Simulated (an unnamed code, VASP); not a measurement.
Two plane-wave programs on NaC12

INCAR

```
PREC = Accurate ; ENCUT = 1130
EDIFF = 1E-6 ; ISMEAR = 0
SIGMA = 0.1 ; LREAL = F
LASPH = T ; NELM = 120
ALGO = Normal ; ISIF = 2
LWAVE = F ; LCHARG = F
GGA = PE ; IVDW = 12
NBANDS = 40 ; GGA_COMPAT = F
```

KPOINTS

```
Automatic mesh
0
Gamma
  6 6 2
```

Contents of POSCAR:

```
NaC12
1.0
    4.2923713000      0.0000000000      0.0000000000
   -2.1461857000      3.7173026000      0.0000000000
    0.0000000000      0.0000000000      7.8005158000
Na C
1 12
Direct
    0.0000000000      0.0000000000      0.0000000000
    0.3334060000      0.0000000000      0.7116310000
    0.0000000000      0.3334060000      0.7116310000
    0.6665940000      0.6665940000      0.7116310000
    0.6665940000      0.0000000000      0.7116310000
    0.3334060000      0.3334060000      0.7116310000
    0.0000000000      0.6665940000      0.7116310000
    0.6665940000      0.0000000000      0.2883690000
    0.3334060000      0.3334060000      0.2883690000
    0.0000000000      0.6665940000      0.2883690000
    0.3334060000      0.0000000000      0.2883690000
    0.0000000000      0.3334060000      0.2883690000
    0.6665940000      0.6665940000      0.2883690000
```

Input for the unnamed code:

```yaml
crystal:
  lattice:
    - [4.2923713, 0.0, 0.0]
    - [-2.1461857, 3.7173026, 0.0]
    - [0.0, 0.0, 7.8005158]
  atoms:
    - { symbol: Na, position: [0.0, 0.0, 0.0] }
    - { symbol: C, position: [0.333406, 0.0, 0.711631] }
    - { symbol: C, position: [0.0, 0.333406, 0.711631] }
    - { symbol: C, position: [0.666594, 0.666594, 0.711631] }
    - { symbol: C, position: [0.666594, 0.0, 0.711631] }
    - { symbol: C, position: [0.333406, 0.333406, 0.711631] }
    - { symbol: C, position: [0.0, 0.666594, 0.711631] }
    - { symbol: C, position: [0.666594, 0.0, 0.288369] }
    - { symbol: C, position: [0.333406, 0.333406, 0.288369] }
    - { symbol: C, position: [0.0, 0.666594, 0.288369] }
    - { symbol: C, position: [0.333406, 0.0, 0.288369] }
    - { symbol: C, position: [0.0, 0.333406, 0.288369] }
    - { symbol: C, position: [0.666594, 0.666594, 0.288369] }
basis:
  ecutwfc: 420
kpoints:
  mp_grid: { grid: [6, 6, 2] }
hamiltonian:
  xc: pbe
  dispersion: d3bj
scf:
  occupations: { method: gaussian, width: 0.1 }
  lower_state_search: "off"
output:
  forces: true
  stress: true
  eigenvalues: true
```

Alike in both runs: task single point; functional PBE; dispersion D3(BJ); k mesh 6 × 6 × 2; occupations gaussian, width 0.1 eV; no spin polarisation.

|  | VASP | unnamed code |
| --- | --- | --- |
| version | VASP 6.6.1 | unnamed code |
| potentials or method | VASP PAW PBE potentials, release 64 (Na_sv, C) | scalar-relativistic, plane waves, PAW |
| plane-wave cutoff (eV) | 1130 | 420 |
| valence electrons in the cell | 57 | 57 |

```tsv
	VASP	unnamed code	unnamed code less VASP
gap on the k mesh at the Fermi level (eV)	none	none	-
pressure (GPa)	-0.2	-0.3	-0.03
traceless stress, the component that is largest in VASP (GPa)	-0.09	-0.01	+0.080
rms of the force components (eV/Å)	0.010	0.010	-0.0005
```

Atom by atom the forces differ by 0.001 eV/Å (rms over components). A gap of «none» marks a metal or a gap that the smearing closes.

The k mesh is coarse, so the values compare programs but aren't converged.

How long it took:

|  | unnamed code | VASP |
| --- | --- | --- |
| wall time | 1 s | not given |
| run on | 4 threads | 1 core |
| processor | Intel Xeon 6975P-C (Granite Rapids) | Intel Xeon Platinum 8259CL (Skylake/Cascade Lake) |
| launch command | `dft run input.yaml --threads 4 --pin off --max-ram 8192MiB --backend cpu --events-out ev --progress --plain --runs-dir out` | `mpirun -np 1 vasp_std > vasp.out` |

Each time is that of a single run on a shared host, so it is rough. A run may also have computed things that aren't shown. The unnamed code was a development build. These times show the scale of the cost.
